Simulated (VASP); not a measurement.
Write the native input for VASP 6.6.1 that does the following.

```yaml
Task: single point
Functional: PBEsol
Potentials_or_basis: VASP PAW PBE potentials, release 64 (Ag, O)
Cutoff: 520 eV
k_mesh: 12 × 12 × 8
Occupations: gaussian, width 0.1 eV
Spin: no spin polarisation
Dipole_correction: no
Further_INCAR_settings: ALGO = Normal; EDIFF = 1e-06; NBANDS = 25
```

The structure of AgO lies in POSCAR:

```
AgO
1.0
    2.4746679463      2.4746679463      0.0000000000
   -2.4746679463      2.4746679463      0.0000000000
    0.1574869037      0.1574869037      4.9493358926
Ag O
2 2
Direct
    0.0119232514      0.0000000000     -0.0001391418
    0.5119232514      0.5000000000      0.4998608582
    0.4880767486      0.0000000000      0.2501391418
   -0.0119232514      0.5000000000      0.7501391418
```

This cell differs from its parent crystal: shear of c along a, cell held: +4.5 %, then relaxed in part.

One way to write it, as run:

INCAR

```
ALGO = Normal
EDIFF = 1E-6
ENCUT = 520
GGA = PS
ISIF = 2
ISMEAR = 0
LASPH = True
LCHARG = False
LREAL = False
LWAVE = False
NBANDS = 25
NELM = 60
PREC = Accurate
SIGMA = 0.1
```

KPOINTS

```
k-points
0
Gamma
  12 12 8
```

Potentials or basis: VASP PAW PBE potentials, release 64 (Ag, O).

Run with:

```console
$ cat potpaw_PBE.64/Ag/POTCAR potpaw_PBE.64/O/POTCAR > POTCAR
$ mpirun -np 1 vasp_std > vasp.out
```

It gave:

| Quantity | Value |
| --- | --- |
| Pressure | -0.4 GPa |
| Band gap on the k mesh | zero (band 17 reaches 4.52 eV, above the bottom of band 18 at 2.49 eV) |

Caveat: the cell differs from its parent crystal (shear of c along a, cell held: +4.5 %, then relaxed in part); the PAW data sets were made with another functional, which shifts forces and pressure a little.

Run time: 3.2 min on 1 thread of AMD EPYC 9R45 (Zen 5), with other jobs on the host, peak memory 0.48 GiB.
